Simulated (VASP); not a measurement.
Wanted: the native input for a VASP 6.6.1 run.

* Task: single point
* Functional: PBEsol
* Potentials or basis: VASP PAW PBE potentials, release 64 (Bi_d)
* Cutoff: 500 eV
* k mesh: 22 × 22 × 22
* Occupations: gaussian, width 0.1 eV
* Spin: no spin polarisation
* Dipole correction: no
* Further INCAR settings: ALGO = Normal; EDIFF = 1e-06; NBANDS = 14

The structure of Bi lies in POSCAR:

```
Bi
1.0
   -1.6803473256      1.6803473256      2.6827560018
    1.6803473256     -1.6803473256      2.6827560018
    1.6803473256      1.6803473256     -2.6827560018
Bi
1
Direct
    0.0000000000      0.0000000000      0.0000000000
```

One way to write it, as run:

INCAR

```
ALGO = Normal
EDIFF = 1E-6
ENCUT = 500
GGA = PS
GGA_COMPAT = False
ISIF = 2
ISMEAR = 0
LASPH = True
LCHARG = False
LREAL = False
LWAVE = False
NBANDS = 14
NELM = 120
PREC = Accurate
SIGMA = 0.1
```

KPOINTS

```
k-points
0
Gamma
  22 22 22
```

Potentials or basis: VASP PAW PBE potentials, release 64 (Bi_d).

Run with:

```console
$ cat potpaw_PBE.64/Bi_d/POTCAR > POTCAR
$ mpirun -np 1 vasp_std > vasp.out
```

It gave:

```json
{"Pressure": "-0.1 GPa", "Band gap on the k mesh": "zero (an odd number of electrons rules out a gap without spin polarisation)"}
```

Caveat: the PAW data sets were made with another functional, which shifts forces and pressure a little; spin-orbit coupling is left out, which moves the levels of the heavy elements.

Run time: 8.1 min on 1 thread of Intel Xeon 8481C (shared host), peak memory 0.4 GiB.
